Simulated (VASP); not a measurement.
# La2TaO5 (P6/mmm) in VASP: notebook

The runs below take La2TaO5 through single point, with PBE.

Program: VASP 6.6.1. These are calculated values, not measurements. Logs are shortened: lines on timing, memory, paths and dates and some standing lists are left out, and cuts for length are marked.

**1. The cell of the first run**

Symmetry: P6/mmm, No. 191, hexagonal system. The conventional cell has a = 3.878 Å, b = 3.878 Å, c = 11.091 Å, α = 90.00°, β = 90.00°, γ = 120.00°. La (site symmetry 6mm) has 1 O at 1.95 Å within 2.6 Å. Within 3.0 Å of Ta (site symmetry 6/mmm) lie 6 O at 2.24 Å. O (site symmetry -6m2) has 6 O at 2.24 Å and 6 La at 2.97 Å within 3.0 Å. Within 2.6 Å of O (site symmetry 6/mmm) lie 2 La at 1.95 Å and 6 O at 2.24 Å. Within 3.0 Å of O (site symmetry -6m2) lie 3 O at 2.24 Å and 3 Ta at 2.24 Å.

The cell was generated, and may not be a known phase.

**2. Single point, PBE**

INCAR

```
  ALGO = Normal
  EDIFF = 1E-6
  ENCUT = 600
  GGA = PE
  GGA_COMPAT = False
  ISIF = 2
  ISMEAR = 0
  LASPH = True
  LCHARG = False
  LMAXMIX = 6
  LREAL = False
  LWAVE = False
  NBANDS = 42
  NELM = 200
  PREC = Accurate
  SIGMA = 0.15
```

KPOINTS

```
k-points
0
Gamma
  3 3 2
```

POSCAR

```
La2TaO5
1.0
    3.8783477107      0.0000000000      0.0000000000
   -1.9391738554      3.3587476422      0.0000000000
    0.0000000000      0.0000000000     11.0905476962
La Ta O
2 1 5
Direct
    0.0000000000      0.0000000000      0.3245973369
    0.0000000000      0.0000000000      0.6754026631
    0.0000000000      0.0000000000      0.0000000000
    0.3333333333      0.6666666667      0.5000000000
    0.6666666667      0.3333333333      0.5000000000
    0.0000000000      0.0000000000      0.5000000000
    0.3333333333      0.6666666667      0.0000000000
    0.6666666667      0.3333333333      0.0000000000
```

Potentials or basis: VASP PAW PBE potentials, release 64 (La, Ta_pv, O).

The run is started by

```
$ cat potpaw_PBE.64/La/POTCAR potpaw_PBE.64/Ta_pv/POTCAR potpaw_PBE.64/O/POTCAR > POTCAR
$ mpirun -np 1 vasp_std > vasp.out
```

OUTCAR:

```text
EDIFF = 1E-6
   ENCUT = 600
   GGA = PE
   ISIF = 2
   ISMEAR = 0
   LASPH = True
   LREAL = False
   NELM = 200
   PREC = Accurate

 ion  position               nearest neighbor table
   1  0.000  0.000  0.325-   6 1.95   3 3.60
   2  0.000  0.000  0.675-   6 1.95   3 3.60
   3  0.000  0.000  0.000-   7 2.24   8 2.24   8 2.24   7 2.24   8 2.24   7 2.24   1 3.60   2 3.60

   4  0.333  0.667  0.500-
   5  0.667  0.333  0.500-
   6  0.000  0.000  0.500-   1 1.95   2 1.95
   7  0.333  0.667  0.000-   3 2.24   3 2.24   3 2.24
   8  0.667  0.333  0.000-   3 2.24   3 2.24   3 2.24

  LATTYP: Found a hexagonal cell.
 ALAT       =     3.8783477107
 C/A-ratio  =     2.8596063384

  Lattice vectors:

 A1 = (   3.8783477107,   0.0000000000,   0.0000000000)
 A2 = (  -1.9391738554,   3.3587476422,   0.0000000000)
 A3 = (   0.0000000000,   0.0000000000,  11.0905476962)

Analysis of symmetry for initial positions (statically):
=====================================================================
 Subroutine PRICEL returns:
 Original cell was already a primitive cell.

 Routine SETGRP: Setting up the symmetry group for a
 hexagonal supercell.

 Subroutine GETGRP returns: Found 24 space group operations
 (whereof 24 operations were pure point group operations)
 out of a pool of 24 trial point group operations.

The static configuration has the point symmetry D_6h.

Analysis of symmetry for dynamics (positions and initial velocities):
=====================================================================
 Subroutine PRICEL returns:
 Original cell was already a primitive cell.

 Routine SETGRP: Setting up the symmetry group for a
 hexagonal supercell.

 Subroutine GETGRP returns: Found 24 space group operations
 (whereof 24 operations were pure point group operations)
 out of a pool of 24 trial point group operations.

The dynamic configuration has the point symmetry D_6h.

 Subroutine INISYM returns: Found 24 space group operations
 (whereof 24 operations are pure point group operations),
 and found     1 'primitive' translations

----------------------------------------------------------------------------------------

                                     Primitive cell

  volume of cell :     144.4698

  direct lattice vectors                    reciprocal lattice vectors
     3.878347711  0.000000000  0.000000000     0.257841760  0.148865010  0.000000000
    -1.939173855  3.358747642  0.000000000     0.000000000  0.297730019  0.000000000
     0.000000000  0.000000000 11.090547696     0.000000000  0.000000000  0.090166872

  length of vectors
     3.878347711  3.878347711 11.090547696     0.297730019  0.297730019  0.090166872

  position of ions in fractional coordinates (direct lattice)
     0.000000000  0.000000000  0.324597337
     0.000000000  0.000000000  0.675402663
     0.000000000  0.000000000  0.000000000
     0.333333333  0.666666667  0.500000000
     0.666666667  0.333333333  0.500000000
     0.000000000  0.000000000  0.500000000
     0.333333333  0.666666667  0.000000000
     0.666666667  0.333333333  0.000000000

  ion indices of the primitive-cell ions
   primitive index   ion index
                 1           1
                 2           2
                 3           3
                 4           4
                 5           5
                 6           6
                 7           7
                 8           8

----------------------------------------------------------------------------------------

 KPOINTS: k-points

Automatic generation of k-mesh.
 Grid dimensions read from file:
 generate k-points for:    3    3    2

 Generating k-lattice:

  Cartesian coordinates                     Fractional coordinates (reciprocal lattice)
     0.085947253  0.049621670  0.000000000     0.333333333 -0.000000000  0.000000000
     0.000000000  0.099243340  0.000000000     0.000000000  0.333333333  0.000000000
     0.000000000  0.000000000  0.045083436     0.000000000  0.000000000  0.500000000

  Length of vectors
     0.099243340  0.099243340  0.045083436

  Shift w.r.t. Gamma in fractional coordinates (k-lattice)
     0.000000000  0.000000000  0.000000000

 Subroutine IBZKPT returns following result:
 ===========================================

 Found      6 irreducible k-points:

 Following reciprocal coordinates:
            Coordinates               Weight
  0.000000  0.000000  0.000000      1.000000
  0.333333  0.000000  0.000000      6.000000
  0.333333  0.333333  0.000000      2.000000
  0.000000  0.000000  0.500000      1.000000
  0.333333  0.000000  0.500000      6.000000
  0.333333  0.333333  0.500000      2.000000
   k-points           NKPTS =      6   k-points in BZ     NKDIM =      6   number of bands    NBANDS=     42
   number of dos      NEDOS =    301   number of ions     NIONS =      8
   total plane-waves  NPLWV =  92160
   dimension x,y,z NGX =    32 NGY =   32 NGZ =   90
   dimension x,y,z NGXF=    64 NGYF=   64 NGZF=  180
   ions per type =               2   1   5
   NGX,Y,Z   is equivalent  to a cutoff of  13.72, 13.72, 13.49 a.u.
   NGXF,Y,Z  is equivalent  to a cutoff of  27.43, 27.43, 26.98 a.u.
 SYSTEM =  unknown system
   PREC   = accura    normal or accurate (medium, high low for compatibility)
   ISTART =      0    job   : 0-new  1-cont  2-samecut
   ICHARG =      2    charge: 1-file 2-atom 10-const
   ISPIN  =      1    spin polarized calculation?
   LNONCOLLINEAR =      F non collinear calculations
   LSORBIT =      F    spin-orbit coupling
   LASPH  =      T    aspherical Exc in radial PAW
   ENCUT  =  600.0 eV  44.10 Ry    6.64 a.u.   7.75  7.75 22.15*2*pi/ulx,y,z
   NELM   =    200;   NELMIN=  2; NELMDL= -5     # of ELM steps
   EDIFF  = 0.1E-05   stopping-criterion for ELM
   LREAL  =      F    real-space projection
   EDIFFG = 0.1E-04   stopping-criterion for IOM
   NSW    =      0    number of steps for IOM
   IBRION =     -1    ionic relax: 0-MD 1-quasi-New 2-CG
   NFREE  =      0    steps in history (QN), initial steepest desc. (CG)
   ISIF   =      2    stress and relaxation
   ISYM   =      2    0-nonsym 1-usesym 2-fastsym
   POTIM  = 0.5000    time-step for ionic-motion
   TEBEG  =    0.0;   TEEND  =   0.0 temperature during run
   PSTRESS=    0.0 pullay stress
   NELECT =      63.0000    total number of electrons
   NUPDOWN=      -1.0000    fix difference up-down
   EMIN   =  10.00;   EMAX   =-10.00  energy-range for DOS
   EFERMI =   0.00;   METHOD = LEGACY
   ISMEAR =     0;   SIGMA  =   0.15  broadening in eV -4-tet -1-fermi 0-gaus
   EFERMI_NEDOS =   21; number of points for ismear=-14 and -15
   IALGO  =     38    algorithm
   IMIX   =      4    mixing-type and parameters
     AMIX     =   0.40;   BMIX     =  1.00
     AMIX_MAG =   1.60;   BMIX_MAG =  1.00
  volume/ion in A,a.u.               =      18.06       121.87
  Fermi-wavevector in a.u.,A,eV,Ry     =   1.241450  2.346001 20.969281  1.541199
  Thomas-Fermi vector in A             =   2.375847
   LORBIT       =      0    0 simple, 1 ext, 2 COOP (PROOUT), +10 PAW based schemes
   GGA     = PE    functional components
   LHFCALC =     F    Hartree Fock is set to
   AEXX    =    0.0000 exact exchange contribution
   IVDW    =     0    specifies the selected vdW correction
   LEPSILON=     F    determine dielectric tensor
   LRPA    =     F    only Hartree local field effects (RPA)
 non-spin polarized calculation
 Gauss-broadening in eV      SIGMA  =   0.15
  energy-cutoff  :      600.00
  volume of cell :      144.47
 maximum number of plane-waves:      4854
 NGX is ok and might be reduce to    32

 number of electron      62.9999993 magnetization

 Free energy of the ion-electron system (eV)
  ---------------------------------------------------
  ext. energy  EPLUGINS =         0.00000000
  ---------------------------------------------------
  free energy    TOTEN  =       -52.89297245 eV

  energy without entropy =      -52.83667829  energy(sigma->0) =      -52.86482537

 E-fermi :   5.5988     XC(G=0):  -9.8626

 val. band max:        5.5848442685   @ k =   0.0000   0.0000   0.0000
 cond. band min:       5.8275651803   @ k =   0.0000   0.0000   0.5000
 fundamental gap:      0.2427209118
 Fermi energy:         5.5987684241

 k-point     1 :       0.0000    0.0000    0.0000
  band No.  band energies     occupation
      1     -30.1937      2.00000
      2     -30.0927      2.00000
      3     -30.0927      2.00000
      4     -27.2747      2.00000
      5     -27.1597      2.00000
      6     -16.2200      2.00000
[... 34 lines left out ...]
     41       7.4898      0.00000
     42       7.7339      0.00000

 k-point     2 :       0.3333    0.0000    0.0000
  band No.  band energies     occupation
      1     -30.1895      2.00000
      2     -30.1648      2.00000
      3     -30.1066      2.00000
      4     -27.2045      2.00000
      5     -27.0936      2.00000
      6     -15.8744      2.00000
[... 34 lines left out ...]
     41       7.7344      0.00000
     42       7.7885      0.00000

 k-point     3 :       0.3333    0.3333    0.0000
  band No.  band energies     occupation
      1     -30.1874      2.00000
      2     -30.1570      2.00000
      3     -30.1570      2.00000
      4     -27.1688      2.00000
      5     -27.0600      2.00000
      6     -15.6787      2.00000
[... 34 lines left out ...]
     41       7.6573      0.00000
     42       7.6984      0.00000

 k-point     4 :       0.0000    0.0000    0.5000
  band No.  band energies     occupation
      1     -30.1938      2.00000
      2     -30.0927      2.00000
      3     -30.0927      2.00000
      4     -27.2743      2.00000
      5     -27.1601      2.00000
      6     -16.2192      2.00000
[... 34 lines left out ...]
     41       7.4885      0.00000
     42       7.6305      0.00000

 k-point     5 :       0.3333    0.0000    0.5000
  band No.  band energies     occupation
      1     -30.1895      2.00000
      2     -30.1648      2.00000
      3     -30.1066      2.00000
      4     -27.2041      2.00000
      5     -27.0940      2.00000
      6     -15.8737      2.00000
[... 34 lines left out ...]
     41       7.7923      0.00000
     42       7.8483      0.00000

 k-point     6 :       0.3333    0.3333    0.5000
  band No.  band energies     occupation
      1     -30.1874      2.00000
      2     -30.1570      2.00000
      3     -30.1570      2.00000
      4     -27.1685      2.00000
      5     -27.0604      2.00000
      6     -15.6780      2.00000
[... 34 lines left out ...]
     41       7.7930      0.00000
     42       7.8525      0.00000

------------------------ aborting loop because EDIFF is reached ----------------------------------------

  FORCE on cell =-STRESS in cart. coord.  units (eV):
  Direction    XX          YY          ZZ          XY          YZ          ZX
  --------------------------------------------------------------------------------------
  -------------------------------------------------------------------------------------
  Total       -0.1509879     -0.1509879     -0.1397099      0.0000000      0.0000000      0.0000000
  in kB       -1.6744628     -1.6744628     -1.5493891      0.0000000      0.0000000      0.0000000
  external PRESSURE =      -1.6327716 kB  Pullay stress =       0.0000000 kB

 VOLUME and BASIS-vectors are now :
 -----------------------------------------------------------------------------
  energy-cutoff  :      600.00
  volume of cell :      144.47
      direct lattice vectors                 reciprocal lattice vectors
     3.878347711  0.000000000  0.000000000     0.257841760  0.148865010  0.000000000
    -1.939173855  3.358747642  0.000000000     0.000000000  0.297730019  0.000000000
     0.000000000  0.000000000 11.090547696     0.000000000  0.000000000  0.090166872

 POSITION                                       TOTAL-FORCE (eV/Angst)
 -----------------------------------------------------------------------------------
      0.00000      0.00000      3.59996         0.000000      0.000000     -0.024501
      0.00000      0.00000      7.49059         0.000000     -0.000000      0.024501
      0.00000      0.00000      0.00000         0.000000      0.000000      0.000000
     -0.00000      2.23917      5.54527        -0.000000      0.000000      0.000000
      1.93917      1.11958      5.54527        -0.000000     -0.000000     -0.000000
      0.00000      0.00000      5.54527         0.000000      0.000000      0.000000
     -0.00000      2.23917      0.00000         0.000000      0.000000      0.000000
      1.93917      1.11958      0.00000        -0.000000     -0.000000      0.000000
 -----------------------------------------------------------------------------------
    total drift:                               -0.000000      0.000000     -0.000000

  FREE ENERGIE OF THE ION-ELECTRON SYSTEM (eV)
  ---------------------------------------------------
  free  energy   TOTEN  =       -52.8929724550 eV

  energy  without entropy=      -52.8366782900  energy(sigma->0) =      -52.86482537
```

Wall time 3.4 min (1 thread of Intel Xeon (Emerald Rapids), shared host); peak memory 0.32 GiB.

What came out:

```yaml
Free_energy: -52.8930 eV
Pressure: -0.2 GPa
Largest_force: 0.025 eV/Å
Band_gap_on_the_k_mesh: zero (an odd number of electrons rules out a gap without spin polarisation)
```

Forces in eV/Å, atoms in the order of the input:
```
La   0.000  0.000 -0.025
La   0.000  0.000  0.025
Ta   0.000  0.000  0.000
O    0.000  0.000  0.000
O    0.000  0.000  0.000
O    0.000  0.000  0.000
O    0.000  0.000  0.000
O    0.000  0.000  0.000
```

Caveat: the k points lie up to 0.62 Å⁻¹ apart, too coarse for converged energies and pressures of a metal; spin-orbit coupling is left out, which moves the levels of the heavy elements; an odd number of electrons without spin polarisation forces a metal; a magnetic or distorted state may lie lower.

**3. Single point, PBE**

This run uses another cell than the first one, of 22.96 Å³/atom.

INCAR

```
PREC = Accurate ; ENCUT = 600
EDIFF = 1E-6 ; ISMEAR = 0
SIGMA = 0.15 ; LREAL = False
LASPH = True ; NELM = 200
ALGO = Normal ; ISIF = 2
LWAVE = False ; LCHARG = False
GGA = PE ; NBANDS = 42
GGA_COMPAT = False ; LMAXMIX = 6
```

KPOINTS

```
regular mesh
0
Gamma
  3 3 3
```

POSCAR

```
La2TaO5
1.0
    6.2636464524      0.0000000033      0.0000000000
   -3.1318232290      5.4244769464      0.0000000000
    0.0000000000      0.0000000000      5.4062354073
La Ta O
2 1 5
Direct
    0.3333333333      0.6666666667      0.0000000000
    0.6666666667      0.3333333333      0.0000000000
    0.0000000000      0.0000000000      0.0000000000
    0.3333333333      0.6666666667      0.6235123453
    0.6666666667      0.3333333333      0.6235123453
    0.6666666667      0.3333333333      0.3764876547
    0.3333333333      0.6666666667      0.3764876547
    0.0000000000      0.0000000000      0.5000000000
```

Potentials or basis: VASP PAW PBE potentials, release 64 (La, Ta_pv, O).

The run is started by

```
$ cat potpaw_PBE.64/La/POTCAR potpaw_PBE.64/Ta_pv/POTCAR potpaw_PBE.64/O/POTCAR > POTCAR
$ mpirun -np 1 vasp_std > vasp.out
```

Run time: 66 s. Hardware: 1 thread of Intel Xeon 8481C, shared host; peak memory 0.38 GiB.

The run converged. Its results:

* Free energy: -48.3296 eV
* Pressure: 0.2 GPa
* Largest force: 0.302 eV/Å
* Band gap on the k mesh: zero (an odd number of electrons rules out a gap without spin polarisation)

Forces on the atoms (eV/Å):
```
La   0.000  0.000  0.000
La   0.000  0.000  0.000
Ta   0.000  0.000  0.000
O    0.000  0.000  0.302
O    0.000  0.000  0.302
O    0.000  0.000 -0.302
O    0.000  0.000 -0.302
O    0.000  0.000  0.000
```

Stress tensor (GPa, compression positive):
```
 0.32  0.00  0.00
 0.00  0.32  0.00
 0.00  0.00 -0.14
```

Levels at points of the mesh, in eV from the Fermi level:
```tsv
k point	band 28	band 29	band 30	band 31	band 32	band 33	band 34	band 35	band 36	band 37
(0.00, 0.00, 0.00)	-1.18	-0.92	-0.92	0.35	0.35	0.60	0.60	1.17	1.32	1.32
```

Caveat: the k points lie up to 0.39 Å⁻¹ apart, too coarse for converged energies and pressures of a metal; spin-orbit coupling is left out, which moves the levels of the heavy elements; an odd number of electrons without spin polarisation forces a metal; a magnetic or distorted state may lie lower.

**4. Single point, PBE**

This run uses another cell than the first one, of 16.63 Å³/atom.

INCAR

```
SYSTEM = La2TaO5
ALGO = Normal ; EDIFF = 1E-6
ENCUT = 600 ; GGA = PE
GGA_COMPAT = .FALSE. ; ISIF = 2
ISMEAR = 0 ; LASPH = .TRUE.
LCHARG = .TRUE. ; LELF = .TRUE.
LMAXMIX = 6 ; LREAL = .FALSE.
LVHAR = .TRUE. ; LWAVE = .FALSE.
NBANDS = 42 ; NELM = 200
PREC = Accurate ; SIGMA = 0.15
```

KPOINTS

```
k-points
0
G
  3 3 2
  0 0 0
```

POSCAR

```
La2TaO5
1.0
    4.0725439048      0.0000000028      0.0000000000
   -2.0362719549      3.5269264782      0.0000000000
    0.0000000000      0.0000000000      9.2636855570
La Ta O
2 1 5
Direct
    0.0000000000      0.0000000000      0.8470844236
    0.0000000000      0.0000000000      0.1529155764
    0.0000000000      0.0000000000      0.5000000000
    0.5000000000      0.0000000000      0.0000000000
    0.0000000000      0.5000000000      0.0000000000
    0.5000000000      0.5000000000      0.0000000000
    0.3333333333      0.6666666667      0.5000000000
    0.6666666667      0.3333333333      0.5000000000
```

The run is started by

```
$ cat potpaw_PBE.64/La/POTCAR potpaw_PBE.64/Ta_pv/POTCAR potpaw_PBE.64/O/POTCAR > POTCAR
$ mpirun -np 1 vasp_std > vasp.out
```

Run time: 57 s. Hardware: 1 thread of Intel Xeon 8481C, shared host; peak memory 0.34 GiB.

Results (log left out):

```yaml
Free_energy: -55.6000 eV
Pressure: 0.0 GPa
Band_gap_on_the_k_mesh: zero (an odd number of electrons rules out a gap without spin polarisation)
```

Stress tensor (GPa, compression positive):
```
-0.03  0.00  0.00
 0.00 -0.03  0.00
 0.00  0.00  0.13
```

Levels at points of the mesh, in eV from the Fermi level:
| k point | band 27 | band 28 | band 29 | band 30 | band 31 | band 32 | band 33 | band 34 | band 35 | band 36 |
| --- | --- | --- | --- | --- | --- | --- | --- | --- | --- | --- |
| (0.00, 0.00, 0.00) | -1.70 | -1.51 | -1.51 | -0.61 | -0.41 | 0.25 | 0.25 | 1.24 | 1.25 | 1.25 |
| (0.00, 0.00, 0.50) | -1.63 | -1.52 | -1.52 | -0.61 | -0.46 | 0.32 | 0.32 | 0.85 | 0.91 | 1.25 |

Caveat: the k points lie up to 0.59 Å⁻¹ apart, too coarse for converged energies and pressures of a metal; spin-orbit coupling is left out, which moves the levels of the heavy elements; an odd number of electrons without spin polarisation forces a metal; a magnetic or distorted state may lie lower.

**5. The runs side by side**

| cell | k mesh | gap on the mesh (eV) | pressure (GPa) | largest force (eV/Å) |
| --- | --- | --- | --- | --- |
| a = 3.878, b = 3.878, c = 11.091 Å, angles 90.0, 90.0, 120.0°, 8 atoms, atomic positions A | 3 × 3 × 2 | none | -0.2 | 0.02 |
| a = 6.264, b = 6.264, c = 5.406 Å, angles 90.0, 90.0, 120.0°, 8 atoms, atomic positions B | 3 × 3 × 3 | none | 0.2 | 0.30 |
| a = 4.073, b = 4.073, c = 9.264 Å, angles 90.0, 90.0, 120.0°, 8 atoms, atomic positions C | 3 × 3 × 2 | none | 0.0 | - |

Alike in all rows: task single point; level PBE; potentials or basis VASP PAW PBE potentials, release 64 (La, Ta_pv, O); no spin polarisation; cutoff (eV) 600; smearing gaussian 0.15 eV.

Caveats: all runs use coarse meshes; spin-orbit coupling is left out, which moves the levels of the heavy elements; an odd number of electrons without spin polarisation forces a metal; a magnetic or distorted state may lie lower.

Absolute energies hang on the potentials; compare differences alone.

The gap in the log of VASP goes by the Fermi energy; the results here count the filled bands.